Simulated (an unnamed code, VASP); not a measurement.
# Two plane-wave programs on Ti2BN3

```xyz
6
Lattice="2.8461 0.0000 0.0000 0.0000 2.8461 0.0000 0.0000 0.0000 9.5139" Properties=species:S:1:pos:R:3 pbc="T T T"
Ti    1.4230    1.4230    8.0617
Ti    1.4230    1.4230    1.4522
B     1.4230    1.4230    4.7569
N     0.0000    0.0000    0.0000
N     0.0000    0.0000    6.7981
N     0.0000    0.0000    2.7157
```

Change from the starting cell: species swapped into the MgSc3Ru2 type (P4/mmm, No. 123).

Alike in both runs: task relaxation of cell and atoms; functional PBE; k mesh 6 × 6 × 2; occupations gaussian, width 0.1 eV; collinear spin.

|  | VASP | unnamed code |
| --- | --- | --- |
| version | VASP 6.6.1 | unnamed code |
| potentials or method | VASP PAW PBE potentials, release 64 (Ti_sv, B, N), cutoff 600 eV | scalar-relativistic, plane waves, PAW |
| valence electrons in the cell | 42 | 42 |

|  | VASP | unnamed code | unnamed code less VASP |
| --- | --- | --- | --- |
| gap on the k mesh at the Fermi level, each at its own relaxed structure (eV) | none | none | - |
| net moment per atom (μB) | 0.00 | 0.00 | 0.000 |
| relaxed volume (Å³/atom) | 9.65 | 9.61 | -0.036 |
| relaxed cell length with the largest relative difference (Å) | 7.372 | 7.355 | -0.0169 |

A gap of «none» marks a metal or a gap that the smearing closes. The unnamed code's warnings: seeded moment not kept.

The k mesh is coarse, so the values compare programs but aren't converged. Noted on VASP's run: the volume moved by over 15 %.

Time and hardware:

|  | VASP | unnamed code |
| --- | --- | --- |
| wall time | not given | 53 s |
| run on | 1 core | 1 thread |
| processor | AMD EPYC 7R43 (Zen 3) | Intel Xeon 6975P-C (Granite Rapids) |
| launch command | `mpirun -np 1 vasp_std > vasp.out` | `dft run input.yaml --threads 1 --pin off --max-ram 2560MiB --backend cpu --events-out ev --progress --plain --runs-dir out` |

Each time is that of a single run on a shared host, so it is rough. The unnamed code's time covers its whole relaxation, of 14 steps. The unnamed code was a development build.
